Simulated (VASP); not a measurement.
WS2, 3 atoms in the cell. The cell holds a slab with vacuum, 3 atoms: a = 3.242 Å, b = 3.242 Å, c = 26.140 Å, α = 90.00°, β = 90.00°, γ = 120.00°. 

- Program: VASP 6.6.1
- Task: single point
- Functional: r2SCAN
- Potentials or basis: VASP PAW PBE potentials, release 64 (S, W_sv)
- Cutoff: 440 eV
- k mesh: 12 × 12 × 1
- Occupations: gaussian, width 0.04 eV
- Spin: no spin polarisation
- Dipole correction: yes
- Further INCAR settings: ALGO = Normal; EDIFF = 1e-06; NBANDS = 20

Potentials or basis: VASP PAW PBE potentials, release 64 (S, W_sv).

Run with:

```console
$ cat potpaw_PBE.64/S/POTCAR potpaw_PBE.64/W_sv/POTCAR > POTCAR
$ cp INCAR.step1 INCAR
$ mpirun -np 1 vasp_std > vasp.out
$ cp INCAR.step2 INCAR
$ mpirun -np 1 vasp_std > vasp.out
```

Hardware: 1 thread of Intel Xeon 8481C (shared host).

Q: Estimate the wall time of this run.

A: Run time: 8.2 min on 1 thread of Intel Xeon 8481C, with other jobs on the host, peak memory 0.38 GiB. Counts: k points 19.
